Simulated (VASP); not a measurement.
# Y (Fm-3m) in VASP: a series of runs

Y is run at these levels: PBE; tasks: single point, relaxation of cell and atoms.

Everything below comes from runs of VASP 6.6.1. Logs are shortened: lines on timing, memory, paths and dates and some standing lists are left out, and cuts for length are marked.

## Step 1: The cell of the first run

The structure is cubic, space group Fm-3m (No. 225). Conventional cell: a = 5.063 Å, b = 5.063 Å, c = 5.063 Å, α = 90.00°, β = 90.00°, γ = 90.00°. Within 4.7 Å of Y (site symmetry m-3m) lie 12 Y at 3.58 Å.

This isn't the form of Y at room conditions, which is hcp.

## Step 2: Single point, PBE

File INCAR:

```
PREC = Accurate
ENCUT = 520
EDIFF = 1E-6
ISMEAR = 0
SIGMA = 0.1
LREAL = False
LASPH = True
NELM = 100
ALGO = Normal
ISIF = 2
LWAVE = False
LCHARG = True
GGA = PE
LELF = True
LVHAR = True
NBANDS = 12
```

File KPOINTS:

```
Automatic mesh
0
Gamma
  14 14 14
```

File POSCAR:

```
Y
1.0
    0.0000000000      2.5312601800      2.5312601800
    2.5312601800      0.0000000000      2.5312601800
    2.5312601800      2.5312601800      0.0000000000
Y
1
Direct
    0.0000000000      0.0000000000      0.0000000000
```

Potentials or basis: VASP PAW PBE potentials, release 64 (Y_sv).

On the command line:

```sh
> cat potpaw_PBE.64/Y_sv/POTCAR > POTCAR
> mpirun -np 1 vasp_std > vasp.out
```

OUTCAR:

```text
PREC = Accurate
   ENCUT = 520
   EDIFF = 1E-6
   ISMEAR = 0
   LREAL = False
   LASPH = True
   NELM = 100
   ISIF = 2
   GGA = PE

 ion  position               nearest neighbor table
   1  0.000  0.000  0.000-

  LATTYP: Found a face centered cubic cell.
 ALAT       =     5.0625203600

  Lattice vectors:

 A1 = (   0.0000000000,   2.5312601800,   2.5312601800)
 A2 = (   2.5312601800,   0.0000000000,   2.5312601800)
 A3 = (   2.5312601800,   2.5312601800,   0.0000000000)

Analysis of symmetry for initial positions (statically):
=====================================================================
 Subroutine PRICEL returns:
 Original cell was already a primitive cell.

 Routine SETGRP: Setting up the symmetry group for a
 face centered cubic supercell.

 Subroutine GETGRP returns: Found 48 space group operations
 (whereof 48 operations were pure point group operations)
 out of a pool of 48 trial point group operations.

The static configuration has the point symmetry O_h .

Analysis of symmetry for dynamics (positions and initial velocities):
=====================================================================
 Subroutine PRICEL returns:
 Original cell was already a primitive cell.

 Routine SETGRP: Setting up the symmetry group for a
 face centered cubic supercell.

 Subroutine GETGRP returns: Found 48 space group operations
 (whereof 48 operations were pure point group operations)
 out of a pool of 48 trial point group operations.

The dynamic configuration has the point symmetry O_h .

 Subroutine INISYM returns: Found 48 space group operations
 (whereof 48 operations are pure point group operations),
 and found     1 'primitive' translations

----------------------------------------------------------------------------------------

                                     Primitive cell

  volume of cell :      32.4370

  direct lattice vectors                    reciprocal lattice vectors
     0.000000000  2.531260180  2.531260180    -0.197530070  0.197530070  0.197530070
     2.531260180  0.000000000  2.531260180     0.197530070 -0.197530070  0.197530070
     2.531260180  2.531260180  0.000000000     0.197530070  0.197530070 -0.197530070

  length of vectors
     3.579742476  3.579742476  3.579742476     0.342132117  0.342132117  0.342132117

  position of ions in fractional coordinates (direct lattice)
     0.000000000  0.000000000  0.000000000

  ion indices of the primitive-cell ions
   primitive index   ion index
                 1           1

----------------------------------------------------------------------------------------

 KPOINTS: Automatic mesh

Automatic generation of k-mesh.
 Grid dimensions read from file:
 generate k-points for:   14   14   14

 Generating k-lattice:

  Cartesian coordinates                     Fractional coordinates (reciprocal lattice)
    -0.014109291  0.014109291  0.014109291     0.071428571  0.000000000  0.000000000
     0.014109291 -0.014109291  0.014109291     0.000000000  0.071428571  0.000000000
     0.014109291  0.014109291 -0.014109291     0.000000000  0.000000000  0.071428571

  Length of vectors
     0.024438008  0.024438008  0.024438008

  Shift w.r.t. Gamma in fractional coordinates (k-lattice)
     0.000000000  0.000000000  0.000000000

 Subroutine IBZKPT returns following result:
 ===========================================

 Found    104 irreducible k-points:

 Following reciprocal coordinates:
            Coordinates               Weight
  0.000000  0.000000  0.000000      1.000000
  0.071429  0.000000  0.000000      8.000000
  0.142857  0.000000  0.000000      8.000000
  0.214286  0.000000  0.000000      8.000000
  0.285714  0.000000  0.000000      8.000000
  0.357143  0.000000  0.000000      8.000000
[... 16 lines left out ...]
  0.214286  0.142857  0.000000     24.000000
  0.285714  0.142857  0.000000     24.000000
 [... further k-points ...]
   k-points           NKPTS =    104   k-points in BZ     NKDIM =    104   number of bands    NBANDS=     12
   number of dos      NEDOS =    301   number of ions     NIONS =      1
   total plane-waves  NPLWV =  21952
   dimension x,y,z NGX =    28 NGY =   28 NGZ =   28
   dimension x,y,z NGXF=    56 NGYF=   56 NGZF=   56
   ions per type =               1
   NGX,Y,Z   is equivalent  to a cutoff of  13.00, 13.00, 13.00 a.u.
   NGXF,Y,Z  is equivalent  to a cutoff of  26.01, 26.01, 26.01 a.u.
 SYSTEM =  unknown system
   PREC   = accura    normal or accurate (medium, high low for compatibility)
   ISTART =      0    job   : 0-new  1-cont  2-samecut
   ICHARG =      2    charge: 1-file 2-atom 10-const
   ISPIN  =      1    spin polarized calculation?
   LNONCOLLINEAR =      F non collinear calculations
   LSORBIT =      F    spin-orbit coupling
   LASPH  =      T    aspherical Exc in radial PAW
   ENCUT  =  520.0 eV  38.22 Ry    6.18 a.u.   6.66  6.66  6.66*2*pi/ulx,y,z
   NELM   =    100;   NELMIN=  2; NELMDL= -5     # of ELM steps
   EDIFF  = 0.1E-05   stopping-criterion for ELM
   LREAL  =      F    real-space projection
   EDIFFG = 0.1E-04   stopping-criterion for IOM
   NSW    =      0    number of steps for IOM
   IBRION =     -1    ionic relax: 0-MD 1-quasi-New 2-CG
   NFREE  =      0    steps in history (QN), initial steepest desc. (CG)
   ISIF   =      2    stress and relaxation
   ISYM   =      2    0-nonsym 1-usesym 2-fastsym
   POTIM  = 0.5000    time-step for ionic-motion
   TEBEG  =    0.0;   TEEND  =   0.0 temperature during run
   PSTRESS=    0.0 pullay stress
   NELECT =      11.0000    total number of electrons
   NUPDOWN=      -1.0000    fix difference up-down
   EMIN   =  10.00;   EMAX   =-10.00  energy-range for DOS
   EFERMI =   0.00;   METHOD = LEGACY
   ISMEAR =     0;   SIGMA  =   0.10  broadening in eV -4-tet -1-fermi 0-gaus
   EFERMI_NEDOS =   21; number of points for ismear=-14 and -15
   IALGO  =     38    algorithm
   IMIX   =      4    mixing-type and parameters
     AMIX     =   0.40;   BMIX     =  1.00
     AMIX_MAG =   1.60;   BMIX_MAG =  1.00
  volume/ion in A,a.u.               =      32.44       218.90
  Fermi-wavevector in a.u.,A,eV,Ry     =   1.141631  2.157369 17.732751  1.303320
  Thomas-Fermi vector in A             =   2.278330
   LORBIT       =      0    0 simple, 1 ext, 2 COOP (PROOUT), +10 PAW based schemes
   GGA     = PE    functional components
   LHFCALC =     F    Hartree Fock is set to
   AEXX    =    0.0000 exact exchange contribution
   IVDW    =     0    specifies the selected vdW correction
   LEPSILON=     F    determine dielectric tensor
   LRPA    =     F    only Hartree local field effects (RPA)
 non-spin polarized calculation
 Gauss-broadening in eV      SIGMA  =   0.10
  energy-cutoff  :      520.00
  volume of cell :       32.44
 maximum number of plane-waves:       893
   NGX = 13   NGY = 13   NGZ = 13

 number of electron      11.0000000 magnetization

 Free energy of the ion-electron system (eV)
  ---------------------------------------------------
  ext. energy  EPLUGINS =         0.00000000
  ---------------------------------------------------
  free energy    TOTEN  =        -6.41108404 eV

  energy without entropy =       -6.40247639  energy(sigma->0) =       -6.40678022

 E-fermi :   3.1256     XC(G=0):  -9.4723

 val. band max:        3.1231466011   @ k =  -0.3571   0.4286   0.2143
 cond. band min:       3.1308575499   @ k =   0.5000   0.2857   0.1429
 fundamental gap:      0.0077109488
 Fermi energy:         3.1256040613

 k-point     1 :       0.0000    0.0000    0.0000
  band No.  band energies     occupation
      1     -39.5586      2.00000
      2     -19.2541      2.00000
      3     -19.2541      2.00000
      4     -19.2541      2.00000
      5      -1.6479      2.00000
      6       4.9050      0.00000
      7       4.9050      0.00000
      8       4.9050      0.00000
      9       6.9189      0.00000
     10       6.9189      0.00000
     11      12.0916      0.00000
     12      15.3721      0.00000

 k-point     2 :       0.0714    0.0000    0.0000
  band No.  band energies     occupation
      1     -39.5554      2.00000
      2     -19.2840      2.00000
      3     -19.2579      2.00000
      4     -19.2579      2.00000
      5      -1.5200      2.00000
      6       4.7601      0.00000
      7       4.9653      0.00000
      8       4.9653      0.00000
      9       6.8510      0.00000
     10       6.8510      0.00000
     11      12.3862      0.00000
     12      14.7692      0.00000

 k-point     3 :       0.1429    0.0000    0.0000
  band No.  band energies     occupation
      1     -39.5463      2.00000
      2     -19.3668      2.00000
      3     -19.2684      2.00000
      4     -19.2684      2.00000
      5      -1.1523      2.00000
      6       4.4079      0.00000
      7       5.1041      0.00000
      8       5.1041      0.00000
      9       6.7272      0.00000
     10       6.7272      0.00000
     11      13.0411      0.00000
     12      13.8809      0.00000
[... 286 lines left out ...]
 k-point    23 :       0.2143    0.1429    0.0000
  band No.  band energies     occupation
      1     -39.5323      2.00000
      2     -19.4399      2.00000
      3     -19.3123      2.00000
      4     -19.3078      2.00000
      5      -0.5747      2.00000
      6       3.8617      0.00000
      7       5.2977      0.00000
      8       5.4720      0.00000
      9       5.8814      0.00000
     10       7.2699      0.00000
     11      14.0187      0.00000
     12      14.3924      0.00000

 k-point    24 :       0.2857    0.1429    0.0000
  band No.  band energies     occupation
      1     -39.5195      2.00000
      2     -19.5438      2.00000
      3     -19.3313      2.00000
      4     -19.3256      2.00000
      5      -0.0010      2.00000
      6       3.5648      0.00000
      7       4.9102      0.00000
      8       5.5407      0.00000
      9       6.3261      0.00000
     10       7.5163      0.00000
     11      13.2000      0.00000
     12      14.9952      0.00000

 [... further k-points ...]
[... 5 lines left out ...]
  --------------------------------------------------------------------------------------
  -------------------------------------------------------------------------------------
  Total       -0.0242445     -0.0242445     -0.0242445     -0.0000000      0.0000000      0.0000000
  in kB       -1.1975208     -1.1975208     -1.1975208     -0.0000000      0.0000000      0.0000000
  external PRESSURE =      -1.1975208 kB  Pullay stress =       0.0000000 kB

 VOLUME and BASIS-vectors are now :
 -----------------------------------------------------------------------------
  energy-cutoff  :      520.00
  volume of cell :       32.44
      direct lattice vectors                 reciprocal lattice vectors
     0.000000000  2.531260180  2.531260180    -0.197530070  0.197530070  0.197530070
     2.531260180  0.000000000  2.531260180     0.197530070 -0.197530070  0.197530070
     2.531260180  2.531260180  0.000000000     0.197530070  0.197530070 -0.197530070

 POSITION                                       TOTAL-FORCE (eV/Angst)
 -----------------------------------------------------------------------------------
      0.00000      0.00000      0.00000         0.000000      0.000000      0.000000
 -----------------------------------------------------------------------------------
    total drift:                               -0.000000     -0.000000     -0.000000

  FREE ENERGIE OF THE ION-ELECTRON SYSTEM (eV)
  ---------------------------------------------------
  free  energy   TOTEN  =        -6.4110840412 eV

  energy  without entropy=       -6.4024763931  energy(sigma->0) =       -6.40678022
```

Run time: 45 s. Hardware: 1 thread of Intel Xeon Platinum 8259CL at 2.50GHz (Skylake/Cascade Lake), shared host; peak memory 0.2 GiB.

What came out:

* Free energy: -6.4111 eV
* Pressure: -0.1 GPa
* Band gap on the k mesh: zero (an odd number of electrons rules out a gap without spin polarisation)

## Step 3: Relaxation of cell and atoms, PBE

This run uses another cell than the first one, of 32.27 Å³/atom.

File INCAR:

```
PREC = Accurate
ENCUT = 600
EDIFF = 1E-6
ISMEAR = 0
SIGMA = 0.1
LREAL = False
LASPH = True
NELM = 100
ALGO = Normal
ISIF = 3
LWAVE = False
LCHARG = False
GGA = PE
IBRION = 2
NSW = 80
EDIFFG = -0.01
```

KPOINTS is that of step 2.

File POSCAR:

```
Y
1.0
    0.0000000000      2.5269427106      2.5269427106
    2.5269427106      0.0000000000      2.5269427106
    2.5269427106      2.5269427106      0.0000000000
Y
1
Direct
    0.0000000000      0.0000000000      0.0000000000
```

Potentials or basis: VASP PAW PBE potentials, release 64 (Y_sv).

On the command line:

```sh
> cat potpaw_PBE.64/Y_sv/POTCAR > POTCAR
> mpirun -np 1 vasp_std > vasp.out
```

Run time: 85 s. Hardware: 1 thread of Intel Xeon Platinum 8259CL at 2.50GHz (Skylake/Cascade Lake), shared host; peak memory 0.22 GiB.

Results (log left out):

```
Free energy                           : -6.4111 eV
Relaxed volume                        : 32.37 Å³/atom
Relaxed cell                          : a = 3.577 Å, b = 3.577 Å, c = 3.577 Å, α = 60.00°, β = 60.00°, γ = 60.00°
Space group after relaxing (to 0.1 Å) : Fm-3m (No. 225)
Energy gained by relaxing             : 0.0 meV/atom
Ionic steps                           : 2
Pressure after relaxing               : 0.0 GPa
Band gap on the k mesh                : zero (an odd number of electrons rules out a gap without spin polarisation)
```

Final structure:
```
CELL_PARAMETERS angstrom
0.00000 2.52952 2.52952
2.52952 0.00000 2.52952
2.52952 2.52952 0.00000
ATOMIC_POSITIONS crystal
Y 0.00000 0.00000 0.00000
```

Levels at points of the mesh, in eV from the Fermi level:
```
           k point  band 3  band 4  band 5  band 6  band 7  band 8
(0.00, 0.00, 0.00)  -22.37  -22.37   -4.78    1.78    1.78    1.78
(0.50, 0.00, 0.00)  -22.45  -22.45   -1.99    0.62    1.61    1.61
(0.50, 0.50, 0.00)  -22.58  -22.58   -1.77   -0.89    2.09    5.27
```
